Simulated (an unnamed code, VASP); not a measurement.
**One calculation of Ti7Si, two programs**

```
Ti Si
1.0
    -4.08235    4.08235    0.00000
    -4.08235    0.00000    4.08235
     0.00000    4.08235    4.08235
Ti Si
7 1
Direct
  0.00000 0.00000 0.00000
  0.50000 0.00000 0.00000
  0.00000 0.50000 0.00000
  0.00000 0.00000 0.50000
  0.50000 0.00000 0.50000
  0.00000 0.50000 0.50000
  0.50000 0.50000 0.50000
  0.50000 0.50000 0.00000
```

Alike in both runs: task relaxation of cell and atoms; functional PBE; k mesh 8 × 8 × 8; occupations gaussian, width 0.1 eV; no spin polarisation.

```csv
,VASP,unnamed code
version,VASP 6.6.1,unnamed code
potentials or method,"VASP PAW PBE potentials, release 64 (Ti_sv, Si)","scalar-relativistic, plane waves, PAW"
plane-wave cutoff (eV),600,420
valence electrons in the cell,88,88
```

The unnamed code gave:

| Item | Value |
| --- | --- |
| gap on the k mesh at the Fermi level, each at its own relaxed structure (eV) | none |
| relaxed volume (Å³/atom) | 16.46 |

Which values does VASP return?

gap on the k mesh at the Fermi level, each at its own relaxed structure (eV): none; relaxed volume (Å³/atom): 16.43.

A gap of «none» marks a metal or a gap that the smearing closes.

Cost of the runs:

- unnamed code: 106 s of wall time on 1 thread of an Intel Xeon Platinum 8259CL (Skylake/Cascade Lake), started by `dft run input.yaml --threads 1 --pin off --max-ram 2560MiB --backend cpu --events-out ev --progress --plain --runs-dir out`.

Each run was timed once on a host shared with other jobs, which can slow it. The unnamed code's time covers its whole relaxation, of 5 steps. The unnamed code was a development build.
